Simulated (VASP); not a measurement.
# Ca2SiN2: single point with PBE

The system is Ca2SiN2.

```
Ca Si N
1.0
     7.11783    0.00000    0.00000
     0.00000    7.11783    0.00000
     0.00000    0.00000    3.49417
Ca Si N
4 2 4
Direct
  0.67199 0.17199 0.50000
  0.32801 0.82801 0.50000
  0.17199 0.32801 0.50000
  0.82801 0.67199 0.50000
  0.00000 0.00000 0.00000
  0.50000 0.50000 0.00000
  0.12823 0.62823 0.00000
  0.87177 0.37177 0.00000
  0.62823 0.87177 0.00000
  0.37177 0.12823 0.00000
```

The cell was generated, and may not be a known phase.

| Item | Value |
| --- | --- |
| Program | VASP 6.6.1 |
| Task | single point |
| Functional | PBE |
| Potentials or basis | VASP PAW PBE potentials, release 64 (Ca_sv, Si, N) |
| Cutoff | 600 eV |
| k mesh | 4 × 4 × 6 |
| Occupations | gaussian, width 0.1 eV |
| Spin | collinear spin, ferromagnetic start |
| Starting moments | [0.0, 0.0, 0.0, 0.0, 0.0, 0.0, 1.0, 1.0, 1.0, 1.0] μB |

```
Pressure                                              : -11.5 GPa
Largest force                                         : 0.957 eV/Å
Net moment                                            : 1.63 μB per cell
Site moments                                          : Ca +0.01; Si -0.02; N +0.30 μB
Valence electrons inside the program's atomic spheres : Ca 8.13; Si 1.51; N 3.43
```

Forces in eV/Å, atoms in the order of the input:
```
Ca  -0.458 -0.458  0.000
Ca   0.458  0.458  0.000
Ca  -0.458  0.458  0.000
Ca   0.458 -0.458  0.000
Si   0.000  0.000  0.000
Si   0.000  0.000  0.000
N    0.677  0.677  0.000
N   -0.677 -0.677  0.000
N    0.677 -0.677  0.000
N   -0.677  0.677  0.000
```

Stress tensor (GPa, compression positive):
```
-15.08   0.00   0.00
  0.00 -15.08   0.00
  0.00   0.00  -4.41
```

Levels at points of the mesh, in eV from the Fermi level:
Spin up:
```tsv
k point	band 32	band 33	band 34	band 35	band 36	band 37
(0.00, 0.00, 0.00)	-0.30	-0.30	-0.17	1.16	1.16	1.86
(0.50, 0.00, 0.00)	-0.40	-0.33	-0.33	1.51	1.51	1.60
(0.50, 0.50, 0.00)	-0.41	-0.34	-0.34	0.14	0.14	2.49
(0.00, 0.00, 0.50)	-1.38	-1.05	-0.79	-0.79	0.20	0.94
(0.50, 0.00, 0.50)	-1.60	-1.57	-1.57	-0.17	-0.17	1.74
(0.50, 0.50, 0.50)	-1.35	-1.07	-1.07	-0.20	-0.20	1.67
```
Spin down:
| k point | band 32 | band 33 | band 34 | band 35 | band 36 | band 37 |
| --- | --- | --- | --- | --- | --- | --- |
| (0.00, 0.00, 0.00) | -0.02 | -0.02 | 0.22 | 1.61 | 1.61 | 1.84 |
| (0.50, 0.00, 0.00) | -0.07 | 0.30 | 0.30 | 1.68 | 1.68 | 1.92 |
| (0.50, 0.50, 0.00) | -0.16 | 0.29 | 0.29 | 0.54 | 0.54 | 2.68 |
| (0.00, 0.00, 0.50) | -1.27 | -0.68 | -0.20 | -0.20 | 0.56 | 1.12 |
| (0.50, 0.00, 0.50) | -1.41 | -1.15 | -1.15 | 0.63 | 0.63 | 1.83 |
| (0.50, 0.50, 0.50) | -1.19 | -0.68 | -0.68 | 0.63 | 0.63 | 1.74 |

Wall time 6 min on 1 thread of Intel(R) Xeon(R) Platinum 8488C (Sapphire Rapids), on a shared host, peak memory 0.61 GiB.

Caveat: the stress differs along the axes, from -15 to -4 GPa; a moment this small can come from the mesh or the smearing.
